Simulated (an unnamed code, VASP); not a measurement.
# Si2W in VASP and in the unnamed code

File INCAR:

```
PREC = Accurate
ENCUT = 600
EDIFF = 1E-6
ISMEAR = -1
SIGMA = 0.05
LREAL = F
LASPH = T
NELM = 100
ALGO = Normal
ISIF = 3
LWAVE = F
LCHARG = F
GGA = B5
ALDAX = 1.0
AGGAX = 1.0
AGGAC = 1.0
ALDAC = 0.0
IVDW = 12
VDW_S6 = 1.0
VDW_S8 = 2.6996
VDW_A1 = 0.4298
VDW_A2 = 4.2359
IBRION = 2
NSW = 60
EDIFFG = -0.01
```

File KPOINTS:

```
Automatic mesh
0
Gamma
  12 12 12
```

POSCAR

```
Si2W
1.0
   -1.6069000000      1.6069000000      3.9149500000
    1.6069000000     -1.6069000000      3.9149500000
    1.6069000000      1.6069000000     -3.9149500000
W Si
1 2
Direct
    0.0000000000      0.0000000000      0.0000000000
    0.6653000000      0.6653000000      0.0000000000
    0.3347000000      0.3347000000      0.0000000000
```

input.yaml

```yaml
crystal:
  lattice:
    - [-1.6069, 1.6069, 3.91495]
    - [1.6069, -1.6069, 3.91495]
    - [1.6069, 1.6069, -3.91495]
  atoms:
    - { symbol: W, position: [0.0, 0.0, 0.0] }
    - { symbol: Si, position: [0.6653, 0.6653, 0.0] }
    - { symbol: Si, position: [0.3347, 0.3347, 0.0] }
hamiltonian:
  xc: blyp
  pseudopotentials: { kind: paw }
  dispersion: d3bj
kpoints:
  mp_grid: { grid: [12, 12, 12] }
scf:
  occupations: { method: fermi_dirac, width: 0.05 }
output:
  forces: true
  stress: true
relax:
  f_tol: 0.01
  max_steps: 40
  cell: { stress_tol: 0.05 }
```

Alike in both runs: task relaxation of cell and atoms; functional BLYP; dispersion D3(BJ); k mesh 12 × 12 × 12; occupations fermi-dirac, width 0.05 eV; no spin polarisation.

|  | VASP | unnamed code |
| --- | --- | --- |
| version | VASP 6.6.1 | unnamed code |
| potentials or method | VASP PAW PBE potentials, release 64 (W_sv, Si) | unnamed-code PAW |
| plane-wave cutoff (eV) | 600 | 420 |
| valence electrons in the cell | 22 | 22 |

|  | VASP | unnamed code | unnamed code less VASP |
| --- | --- | --- | --- |
| relaxed volume (Å³/atom) | 13.30 | 13.22 | -0.071 |
| relaxed length of the cell vector where the two differ most in proportion (Å) | 4.504 | 4.496 | -0.0079 |

VASP's potentials were made for PBE, not for BLYP.

Neither program's run includes spin-orbit coupling. Noted on the unnamed code's run: the plane-wave basis is chosen anew once the cell has moved, so the energies of steps on either side of that aren't comparable.

Time and hardware:

|  | VASP | unnamed code |
| --- | --- | --- |
| wall time | not given | 5.8 s |
| run on | 1 core | 2 threads |
| processor | AMD EPYC 9R45 (Zen 5) | Intel Xeon 6975P-C (Granite Rapids) |
| launch command | `mpirun -np 1 vasp_std > vasp.out` | `dft run input.yaml --threads 2 --pin off --max-ram 5632MiB --backend cpu --events-out ev --progress --plain --runs-dir out` |

Each time is that of a single run on a shared host, so it is rough. The unnamed code's time covers its whole relaxation, of 5 steps. The unnamed code was a development build. These times show the scale of the cost.
